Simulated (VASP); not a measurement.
# BN (P6_3mc) in VASP: notebook

BN is run at these levels: PBE; tasks: single point.

All numbers are computed with VASP 6.6.1; they aren't measurements. Logs are shortened: lines on timing, memory, paths and dates and some standing lists are left out, and cuts for length are marked.

### 1 The cell of the first run

It takes space group P6_3mc (No. 186, hexagonal). Conventional cell: a = 2.536 Å, b = 2.536 Å, c = 4.409 Å, α = 90.00°, β = 90.00°, γ = 120.00°. Within 2.1 Å of B (site symmetry 3m) lie 4 N at 1.56 to 1.65 Å. Within 2.1 Å of N (site symmetry 3m) lie 4 B at 1.56 to 1.65 Å.

### 2 Single point, PBE

The input, INCAR:

```
ALGO = Normal
EDIFF = 1E-6
ENCUT = 600
GGA = PE
GGA_COMPAT = F
ISIF = 2
ISMEAR = -1
LASPH = T
LCHARG = T
LELF = T
LREAL = F
LVHAR = T
LWAVE = F
NBANDS = 16
NELM = 120
PREC = Accurate
SIGMA = 0.05
```

The input, KPOINTS:

```
k-points
0
Gamma
  12 12 6
```

The input, POSCAR:

```
BN
1.0
    2.5360000000      0.0000000000      0.0000000000
   -1.2680000000      2.1962400000      0.0000000000
    0.0000000000      0.0000000000      4.4089500000
B N
2 2
Direct
    0.6666666667      0.3333333333      0.0000000000
    0.3333333333      0.6666666667      0.5000000000
    0.6666666667      0.3333333333      0.3750000000
    0.3333333333      0.6666666667      0.8750000000
```

Potentials or basis: VASP PAW PBE potentials, release 64 (B, N).

Launch:

```bash
> cat potpaw_PBE.64/B/POTCAR potpaw_PBE.64/N/POTCAR > POTCAR
> mpirun -np 1 vasp_std > vasp.out
```

OUTCAR:

```text
EDIFF = 1E-6
   ENCUT = 600
   GGA = PE
   ISIF = 2
   ISMEAR = -1
   LASPH = T
   LREAL = F
   NELM = 120
   PREC = Accurate

 ion  position               nearest neighbor table
   1  0.667  0.333  0.000-   4 1.56   4 1.56   4 1.56   3 1.65
   2  0.333  0.667  0.500-   3 1.56   3 1.56   3 1.56   4 1.65
   3  0.667  0.333  0.375-   2 1.56   2 1.56   2 1.56   1 1.65
   4  0.333  0.667  0.875-   1 1.56   1 1.56   1 1.56   2 1.65

  LATTYP: Found a hexagonal cell.
 ALAT       =     2.5360000000
 C/A-ratio  =     1.7385449527

  Lattice vectors:

 A1 = (   2.5360000000,   0.0000000000,   0.0000000000)
 A2 = (  -1.2680000000,   2.1962400000,   0.0000000000)
 A3 = (   0.0000000000,   0.0000000000,   4.4089500000)

Analysis of symmetry for initial positions (statically):
=====================================================================
 Subroutine PRICEL returns:
 Original cell was already a primitive cell.

 Routine SETGRP: Setting up the symmetry group for a
 hexagonal supercell.

 Subroutine GETGRP returns: Found 12 space group operations
 (whereof  6 operations were pure point group operations)
 out of a pool of 24 trial point group operations.

The static configuration has the point symmetry C_3v.
 The point group associated with its full space group is C_6v.

Analysis of symmetry for dynamics (positions and initial velocities):
=====================================================================
 Subroutine PRICEL returns:
 Original cell was already a primitive cell.

 Routine SETGRP: Setting up the symmetry group for a
 hexagonal supercell.

 Subroutine GETGRP returns: Found 12 space group operations
 (whereof  6 operations were pure point group operations)
 out of a pool of 24 trial point group operations.

The dynamic configuration has the point symmetry C_3v.
 The point group associated with its full space group is C_6v.

 Subroutine INISYM returns: Found 12 space group operations
 (whereof  6 operations are pure point group operations),
 and found     1 'primitive' translations

----------------------------------------------------------------------------------------

                                     Primitive cell

  volume of cell :      24.5564

  direct lattice vectors                    reciprocal lattice vectors
     2.536000000  0.000000000  0.000000000     0.394321767  0.227661822  0.000000000
    -1.268000000  2.196240000  0.000000000     0.000000000  0.455323644  0.000000000
     0.000000000  0.000000000  4.408950000     0.000000000  0.000000000  0.226811372

  length of vectors
     2.536000000  2.535999633  4.408950000     0.455323578  0.455323644  0.226811372

  position of ions in fractional coordinates (direct lattice)
     0.666666667  0.333333333  0.000000000
     0.333333333  0.666666667  0.500000000
     0.666666667  0.333333333  0.375000000
     0.333333333  0.666666667  0.875000000

  ion indices of the primitive-cell ions
   primitive index   ion index
                 1           1
                 2           2
                 3           3
                 4           4

----------------------------------------------------------------------------------------

 KPOINTS: k-points

Automatic generation of k-mesh.
 Grid dimensions read from file:
 generate k-points for:   12   12    6

 Generating k-lattice:

  Cartesian coordinates                     Fractional coordinates (reciprocal lattice)
     0.032860147  0.018971819  0.000000000     0.083333333  0.000000000  0.000000000
     0.000000000  0.037943637  0.000000000     0.000000000  0.083333333  0.000000000
     0.000000000  0.000000000  0.037801895     0.000000000  0.000000000  0.166666667

  Length of vectors
     0.037943632  0.037943637  0.037801895

  Shift w.r.t. Gamma in fractional coordinates (k-lattice)
     0.000000000  0.000000000  0.000000000

 Subroutine IBZKPT returns following result:
 ===========================================

 Found     76 irreducible k-points:

 Following reciprocal coordinates:
            Coordinates               Weight
  0.000000  0.000000  0.000000      1.000000
  0.083333 -0.000000  0.000000      6.000000
  0.166667 -0.000000  0.000000      6.000000
  0.250000 -0.000000  0.000000      6.000000
  0.333333 -0.000000  0.000000      6.000000
  0.416667 -0.000000  0.000000      6.000000
[... 16 lines left out ...]
  0.250000 -0.000000  0.166667     12.000000
  0.333333 -0.000000  0.166667     12.000000
 [... further k-points ...]
   k-points           NKPTS =     76   k-points in BZ     NKDIM =     76   number of bands    NBANDS=     16
   number of dos      NEDOS =    301   number of ions     NIONS =      4
   total plane-waves  NPLWV =  14400
   dimension x,y,z NGX =    20 NGY =   20 NGZ =   36
   dimension x,y,z NGXF=    40 NGYF=   40 NGZF=   72
   ions per type =               2   2
   NGX,Y,Z   is equivalent  to a cutoff of  13.11, 13.11, 13.57 a.u.
   NGXF,Y,Z  is equivalent  to a cutoff of  26.22, 26.22, 27.15 a.u.
 SYSTEM =  unknown system
   PREC   = accura    normal or accurate (medium, high low for compatibility)
   ISTART =      0    job   : 0-new  1-cont  2-samecut
   ICHARG =      2    charge: 1-file 2-atom 10-const
   ISPIN  =      1    spin polarized calculation?
   LNONCOLLINEAR =      F non collinear calculations
   LSORBIT =      F    spin-orbit coupling
   LASPH  =      T    aspherical Exc in radial PAW
   ENCUT  =  600.0 eV  44.10 Ry    6.64 a.u.   5.07  5.07  8.81*2*pi/ulx,y,z
   NELM   =    120;   NELMIN=  2; NELMDL= -5     # of ELM steps
   EDIFF  = 0.1E-05   stopping-criterion for ELM
   LREAL  =      F    real-space projection
   EDIFFG = 0.1E-04   stopping-criterion for IOM
   NSW    =      0    number of steps for IOM
   IBRION =     -1    ionic relax: 0-MD 1-quasi-New 2-CG
   NFREE  =      0    steps in history (QN), initial steepest desc. (CG)
   ISIF   =      2    stress and relaxation
   ISYM   =      2    0-nonsym 1-usesym 2-fastsym
   POTIM  = 0.5000    time-step for ionic-motion
   TEBEG  =    0.0;   TEEND  =   0.0 temperature during run
   PSTRESS=    0.0 pullay stress
   NELECT =      16.0000    total number of electrons
   NUPDOWN=      -1.0000    fix difference up-down
   EMIN   =  10.00;   EMAX   =-10.00  energy-range for DOS
   EFERMI =   0.00;   METHOD = LEGACY
   ISMEAR =    -1;   SIGMA  =   0.05  broadening in eV -4-tet -1-fermi 0-gaus
   EFERMI_NEDOS =   21; number of points for ismear=-14 and -15
   IALGO  =     38    algorithm
   IMIX   =      4    mixing-type and parameters
     AMIX     =   0.40;   BMIX     =  1.00
     AMIX_MAG =   1.60;   BMIX_MAG =  1.00
  volume/ion in A,a.u.               =       6.14        41.43
  Fermi-wavevector in a.u.,A,eV,Ry     =   1.419254  2.682001 27.405964  2.014282
  Thomas-Fermi vector in A             =   2.540294
   LORBIT       =      0    0 simple, 1 ext, 2 COOP (PROOUT), +10 PAW based schemes
   GGA     = PE    functional components
   LHFCALC =     F    Hartree Fock is set to
   AEXX    =    0.0000 exact exchange contribution
   IVDW    =     0    specifies the selected vdW correction
   LEPSILON=     F    determine dielectric tensor
   LRPA    =     F    only Hartree local field effects (RPA)
 non-spin polarized calculation
  energy-cutoff  :      600.00
  volume of cell :       24.56
 maximum number of plane-waves:       835
   NGX = 11   NGY = 11   NGZ = 17

 number of electron      16.0000000 magnetization

 Free energy of the ion-electron system (eV)
  ---------------------------------------------------
  ext. energy  EPLUGINS =         0.00000000
  ---------------------------------------------------
  free energy    TOTEN  =       -34.70884405 eV

  energy without entropy =      -34.70884405  energy(sigma->0) =      -34.70884405

 E-fermi :   8.0283     XC(G=0): -12.6265

 val. band max:        7.1280572010   @ k =   0.0000   0.0000   0.0000
 cond. band min:      12.2285155333   @ k =   0.3333   0.3333   0.0000
 fundamental gap:      5.1004583323
 Fermi energy:         8.0282811246

 k-point     1 :       0.0000    0.0000    0.0000
  band No.  band energies     occupation
      1     -12.8948      2.00000
      2      -9.3436      2.00000
      3      -3.5506      2.00000
      4       5.4261      2.00000
      5       5.4261      2.00000
      6       6.6751      2.00000
[... 8 lines left out ...]
     15      18.7751      0.00000
     16      22.1496      0.00000

 k-point     2 :       0.0833   -0.0000    0.0000
  band No.  band energies     occupation
      1     -12.7427      2.00000
      2      -9.2214      2.00000
      3      -3.3966      2.00000
      4       4.7292      2.00000
      5       5.1462      2.00000
      6       6.4986      2.00000
[... 8 lines left out ...]
     15      19.2048      0.00000
     16      21.9627      0.00000

 k-point     3 :       0.1667   -0.0000    0.0000
  band No.  band energies     occupation
      1     -12.2914      2.00000
      2      -8.8687      2.00000
      3      -2.9414      2.00000
      4       3.0461      2.00000
      5       4.4869      2.00000
      6       5.0741      2.00000
[... 8 lines left out ...]
     15      20.3149      0.00000
     16      21.5216      0.00000

 k-point     4 :       0.2500   -0.0000    0.0000
  band No.  band energies     occupation
      1     -11.5590      2.00000
      2      -8.3386      2.00000
      3      -2.2065      2.00000
      4       1.0331      2.00000
      5       3.2606      2.00000
      6       3.7463      2.00000
[... 8 lines left out ...]
     15      21.7281      0.00000
     16      21.8655      0.00000

 k-point     5 :       0.3333   -0.0000    0.0000
  band No.  band energies     occupation
      1     -10.5898      2.00000
      2      -7.7750      2.00000
      3      -1.2493      2.00000
      4      -0.8145      2.00000
      5       1.4514      2.00000
      6       3.1214      2.00000
[... 8 lines left out ...]
     15      22.2938      0.00000
     16      23.0587      0.00000

 k-point     6 :       0.4167   -0.0000    0.0000
  band No.  band energies     occupation
      1      -9.5032      2.00000
      2      -7.5145      2.00000
      3      -2.0131      2.00000
      4      -0.4032      2.00000
      5       0.1443      2.00000
      6       2.7151      2.00000
[... 8 lines left out ...]
     15      22.7628      0.00000
     16      23.9848      0.00000
[... 267 lines left out ...]
 k-point    21 :       0.0833   -0.0000    0.1667
  band No.  band energies     occupation
      1     -12.5949      2.00000
      2      -9.6607      2.00000
      3      -2.6813      2.00000
      4       4.8301      2.00000
      5       5.2471      2.00000
      6       5.5807      2.00000
[... 8 lines left out ...]
     15      18.9543      0.00000
     16      21.6270      0.00000

 k-point    22 :       0.1667   -0.0000    0.1667
  band No.  band energies     occupation
      1     -12.1459      2.00000
      2      -9.2867      2.00000
      3      -2.2652      2.00000
      4       3.1635      2.00000
      5       4.5961      2.00000
      6       4.7166      2.00000
[... 8 lines left out ...]
     15      20.0543      0.00000
     16      21.4104      0.00000

 k-point    23 :       0.2500   -0.0000    0.1667
  band No.  band energies     occupation
      1     -11.4183      2.00000
      2      -8.7142      2.00000
      3      -1.6338      2.00000
      4       1.2015      2.00000
      5       2.9337      2.00000
      6       3.8622      2.00000
[... 8 lines left out ...]
     15      21.4377      0.00000
     16      21.9457      0.00000

 k-point    24 :       0.3333   -0.0000    0.1667
  band No.  band energies     occupation
      1     -10.4584      2.00000
      2      -8.0698      2.00000
      3      -1.3194      2.00000
      4      -0.1287      2.00000
      5       1.1227      2.00000
      6       3.2416      2.00000
[... 8 lines left out ...]
     15      22.7107      0.00000
     16      22.7841      0.00000

 [... further k-points ...]

------------------------ aborting loop because EDIFF is reached ----------------------------------------

  FORCE on cell =-STRESS in cart. coord.  units (eV):
  Direction    XX          YY          ZZ          XY          YZ          ZX
  --------------------------------------------------------------------------------------
  -------------------------------------------------------------------------------------
  Total        0.8207629      0.8207626     -5.7508271      0.0000000     -0.0000000      0.0000000
  in kB       53.5505670     53.5505463   -375.2119622      0.0000000     -0.0000000      0.0000000
  external PRESSURE =     -89.3702829 kB  Pullay stress =       0.0000000 kB

 VOLUME and BASIS-vectors are now :
 -----------------------------------------------------------------------------
  energy-cutoff  :      600.00
  volume of cell :       24.56
      direct lattice vectors                 reciprocal lattice vectors
     2.536000000  0.000000000  0.000000000     0.394321767  0.227661822  0.000000000
    -1.268000000  2.196240000  0.000000000     0.000000000  0.455323644  0.000000000
     0.000000000  0.000000000  4.408950000     0.000000000  0.000000000  0.226811372

 POSITION                                       TOTAL-FORCE (eV/Angst)
 -----------------------------------------------------------------------------------
      1.26800      0.73208      0.00000        -0.000000     -0.000000     -0.137003
     -0.00000      1.46416      2.20447        -0.000000      0.000000     -0.137003
      1.26800      0.73208      1.65336         0.000000     -0.000000      0.137003
     -0.00000      1.46416      3.85783         0.000000      0.000000      0.137003
 -----------------------------------------------------------------------------------
    total drift:                                0.000000     -0.000000     -0.000484

  FREE ENERGIE OF THE ION-ELECTRON SYSTEM (eV)
  ---------------------------------------------------
  free  energy   TOTEN  =       -34.7088440506 eV

  energy  without entropy=      -34.7088440505  energy(sigma->0) =      -34.70884405
```

Run time: 31 s. Hardware: 1 thread of Intel Xeon 8481C, shared host; peak memory 0.15 GiB.

What came out:

| Property | Result |
| --- | --- |
| Free energy | -34.7088 eV |
| Pressure | -8.9 GPa |
| Largest force | 0.137 eV/Å |
| Band gap on the k mesh | 5.10 eV (least direct gap 6.75 eV) |

Forces in eV/Å, atoms in the order of the input:
```
B    0.000  0.000 -0.137
B    0.000  0.000 -0.137
N    0.000  0.000  0.137
N    0.000  0.000  0.137
```

Caveat: the stress differs along the axes, from -38 to 5 GPa. A k mesh can miss the band edges.

### 3 Single point, PBE

This run uses another cell than the first one, of 5.99 Å³/atom.

The input, INCAR:

```
  PREC = Accurate
  ENCUT = 600
  EDIFF = 1E-6
  ISMEAR = -1
  SIGMA = 0.05
  LREAL = False
  LASPH = True
  NELM = 120
  ALGO = Normal
  ISIF = 2
  LWAVE = False
  LCHARG = False
  GGA = PE
  NBANDS = 16
  GGA_COMPAT = False
```

The input, KPOINTS:

```
regular mesh
0
Gamma
  12 12 6
```

POSCAR: that of step 2 with these lines changed.

```diff
@@ -4,3 +4,3 @@
    -1.2680000000      2.1962400000      0.0000000000
-    0.0000000000      0.0000000000      4.4089500000
+    0.0000000000      0.0000000000      4.3039750000
 B N
```

Potentials or basis: VASP PAW PBE potentials, release 64 (B, N).

Launch:

```bash
> cat potpaw_PBE.64/B/POTCAR potpaw_PBE.64/N/POTCAR > POTCAR
> mpirun -np 1 vasp_std > vasp.out
```

It took 27 s on 1 thread of Intel Xeon (Emerald Rapids), shared host; peak memory 0.15 GiB.

Results (log left out):

| Item | Value |
| --- | --- |
| Free energy | -34.8083 eV |
| Pressure | -1.2 GPa |
| Largest force | 0.014 eV/Å |
| Band gap on the k mesh | 5.15 eV (least direct gap 7.67 eV) |

Forces on the atoms (eV/Å):
```
B    0.000  0.000  0.014
B    0.000  0.000  0.014
N    0.000  0.000 -0.014
N    0.000  0.000 -0.014
```

Stress tensor (GPa, compression positive):
```
  6.75   0.00   0.00
  0.00   6.75   0.00
  0.00   0.00 -17.24
```

Levels at points of the mesh, in eV from the valence-band top:
```
           k point  band 4  band 5  band 6  band 7  band 8  band 9  band 10  band 11  band 12  band 13
(0.00, 0.00, 0.00)   -1.91   -1.91   -0.34    0.00    0.00    7.67     8.56     8.56     9.87    10.89
(0.50, 0.00, 0.00)   -7.94   -6.77   -4.78   -4.28   -2.19    6.91     7.75    10.73    11.39    12.14
(0.00, 0.00, 0.50)   -5.88   -1.05   -1.05   -1.05   -1.05    9.69     9.69    10.01    10.01    10.01
(0.50, 0.00, 0.50)   -9.92   -3.67   -3.67   -3.63   -3.63    6.44     6.44     9.83     9.83    14.18
```

Caveat: the stress differs along the axes, from -17 to 7 GPa.
